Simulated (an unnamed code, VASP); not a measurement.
**Al5Cu in VASP and in the unnamed code**

```xyz
6
Lattice="2.8446 0.0000 0.0000 -1.4223 2.4635 0.0000 0.0000 0.0000 13.3657" Properties=species:S:1:pos:R:3 pbc="T T T"
Al    0.0000    0.0000    0.0000
Al    0.0000    1.6423   11.0287
Al    1.4223    0.8212    8.6983
Al    0.0000    1.6423    4.6674
Al    1.4223    0.8212    2.3370
Cu    0.0000    0.0000    6.6828
```

Alike in both runs: task single point; functional PBE; k mesh 18 × 18 × 4; occupations gaussian, width 0.1 eV; no spin polarisation.

```csv
,VASP,unnamed code
version,VASP 6.6.1,unnamed code
potentials or method,"VASP PAW PBE potentials, release 64 (Al, Cu)","scalar-relativistic, plane waves, PAW"
plane-wave cutoff (eV),520,420
valence electrons in the cell,26,34
```

```csv
,VASP,unnamed code,unnamed code less VASP
gap on the k mesh at the Fermi level (eV),none,none,-
pressure (GPa),0.1,0.0,-0.03
rms of the force components (eV/Å),0.007,0.001,-0.0064
```

Atom by atom the forces differ by 0.006 eV/Å (rms over components). A gap of «none» marks a metal or a gap that the smearing closes. VASP's potentials hold 26 valence electrons a cell and the unnamed code's 34, so a difference there can come from the potentials and not from the codes.

How long it took:

- unnamed code: 23 s of wall time on 4 threads of an Arm Neoverse V2, started by `dft run input.yaml --threads 4 --pin off --max-ram 8192MiB --backend cpu --events-out ev --progress --plain --runs-dir out`.

Each run was timed once on a host shared with other jobs, which can slow it. A run may also have computed things that aren't shown. The unnamed code was a development build.
